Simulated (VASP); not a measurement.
Write the native input for VASP 6.6.1 that does the following.

```yaml
Task: single point
Functional: PBEsol
Dispersion: D4
Potentials_or_basis: VASP PAW PBE potentials, release 64 (Cu)
Cutoff: 520 eV
k_mesh: 15 × 15 × 1
Occupations: methfessel-paxton, width 0.1 eV
Spin: no spin polarisation
Dipole_correction: yes
Further_INCAR_settings: ALGO = Normal; EDIFF = 1e-06; NBANDS = 24; NELMDL = -8
```

The structure of Cu lies in POSCAR:

```
Cu
1.0
    2.4568680162      0.0000000000      0.0000000000
   -1.2284340081      2.1277101158      0.0000000000
    0.0000000000      0.0000000000     20.9804600194
Cu
3
Direct
    0.0000000000      0.0000000000      0.3336437806
    0.6666666667      0.3333333333      0.4316807322
    0.3333333333      0.6666666667      0.5293132408
```

These files were run (other wordings do the same):

INCAR

```
ALGO = Normal
DIPOL = 0.5 0.5 0.432
EDIFF = 1E-6
ENCUT = 520
GGA = PS
GGA_COMPAT = F
IDIPOL = 3
ISIF = 2
ISMEAR = 1
IVDW = 13
LASPH = T
LCHARG = T
LDIPOL = T
LELF = T
LREAL = F
LVACPOTAV = T
LVHAR = T
LWAVE = F
NBANDS = 24
NELM = 120
NELMDL = -8
PREC = Accurate
SIGMA = 0.1
```

KPOINTS

```
k-points
0
Gamma
  15 15 1
```

Potentials or basis: VASP PAW PBE potentials, release 64 (Cu).

Command:

```sh
$ cat potpaw_PBE.64/Cu/POTCAR > POTCAR
$ mpirun -np 1 vasp_std > vasp.out
```

Results of the run:

The largest force is 0.044 eV/Å. The band gap on the k mesh is zero (an odd number of electrons rules out a gap without spin polarisation). The dispersion energy per atom is -0.225 eV.

Caveat: the PAW data sets were made with another functional, which shifts forces and pressure a little.

Run time: 2.3 min on 1 thread of Intel Xeon 8481C, on a shared host, peak memory 0.24 GiB.
